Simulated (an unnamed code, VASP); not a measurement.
**Two plane-wave programs on N**

Contents of POSCAR:

```
N
1.0
    4.1070556188      0.0000000000      0.0000000000
    0.0000000000      4.1070556188      0.0000000000
    0.0000000000      0.0000000000      5.3669212219
N
4
Direct
    0.9059077494      0.9059077494      0.0000000000
    0.5940922506      0.4059077494      0.5000000000
    0.0940922506      0.0940922506      0.0000000000
    0.4059077494      0.5940922506      0.5000000000
```

File INCAR.step1:

```
PREC = Accurate
ENCUT = 910
ISMEAR = 0
SIGMA = 0.02
LREAL = False
LASPH = True
NELM = 120
GGA = PE
ALGO = Normal
EDIFF = 1E-5
LWAVE = True
LCHARG = False
GGA_COMPAT = False
IBRION = 2
ISIF = 3
EDIFFG = -0.005
NELMIN = 4
NSW = 100
```

File INCAR.step2:

```
PREC = Accurate
ENCUT = 910
EDIFF = 1E-7
ISMEAR = 0
SIGMA = 0.02
LREAL = False
LASPH = True
NELM = 120
ALGO = Normal
ISIF = 3
LWAVE = False
LCHARG = False
METAGGA = R2SCAN
LMIXTAU = True
IBRION = 2
NSW = 100
EDIFFG = -0.005
ISTART = 1
GGA_COMPAT = False
NELMIN = 4
```

File KPOINTS:

```
regular mesh
0
Gamma
  6 6 4
```

Input for the unnamed code:

```yaml
crystal:
  lattice:
    - [4.1070556188, 0.0, 0.0]
    - [0.0, 4.1070556188, 0.0]
    - [0.0, 0.0, 5.3669212219]
  atoms:
    - { symbol: "N", position: [0.9059077494, 0.9059077494, 0.0] }
    - { symbol: "N", position: [0.5940922506, 0.4059077494, 0.5] }
    - { symbol: "N", position: [0.0940922506, 0.0940922506, 0.0] }
    - { symbol: "N", position: [0.4059077494, 0.5940922506, 0.5] }
basis:
  ecutwfc: 500
kpoints:
  mp_grid: { grid: [6, 6, 4] }
hamiltonian:
  xc: r2scan
scf:
  occupations: { method: gaussian, width: 0.02 }
output:
  forces: true
  stress: true
  eigenvalues: true
relax:
  adjacent_minimum: "off"
  f_tol: 0.005
  max_steps: 80
  cell: { stress_tol: 0.05 }
```

Alike in both runs: task relaxation of cell and atoms; functional r2SCAN; k mesh 6 × 6 × 4; occupations gaussian, width 0.02 eV; no spin polarisation.

|  | VASP | unnamed code |
| --- | --- | --- |
| version | VASP 6.6.1 | unnamed code |
| potentials or method | VASP PAW PBE potentials, release 64 (N_h) | scalar-relativistic, plane waves, PAW |
| plane-wave cutoff (eV) | 910 | 500 |
| valence electrons in the cell | 20 | 20 |

The unnamed code gave:

```
gap on the k mesh at the Fermi level, each at its own relaxed structure (eV)  : 7.88
relaxed volume (Å³/atom)                                                      : 23.70
relaxed length of the cell vector where the two differ most in proportion (Å) : 4.186
```

Task: Estimate VASP's values.

Result: gap on the k mesh at the Fermi level, each at its own relaxed structure (eV): 7.74; relaxed volume (Å³/atom): 21.96; relaxed length of the cell vector where the two differ most in proportion (Å): 4.071.

VASP's potentials were made for PBE, not for r2SCAN. One of these differences is far larger than is usual between the two programs; its cause wasn't traced.

Noted on VASP's run: the cutoff is under 1.25 times that of the potentials, so the pressure is a little rough.

Time and hardware:

- unnamed code: 14 s of wall time on 1 thread of an Intel Xeon 6975P-C (Granite Rapids), started by `dft run input.yaml --threads 1 --pin off --max-ram 2560MiB --backend cpu --events-out ev --progress --plain --runs-dir out`.

Each time is that of a single run on a shared host, so it is rough. The unnamed code's time covers its whole relaxation, of 6 steps. The unnamed code was a development build.
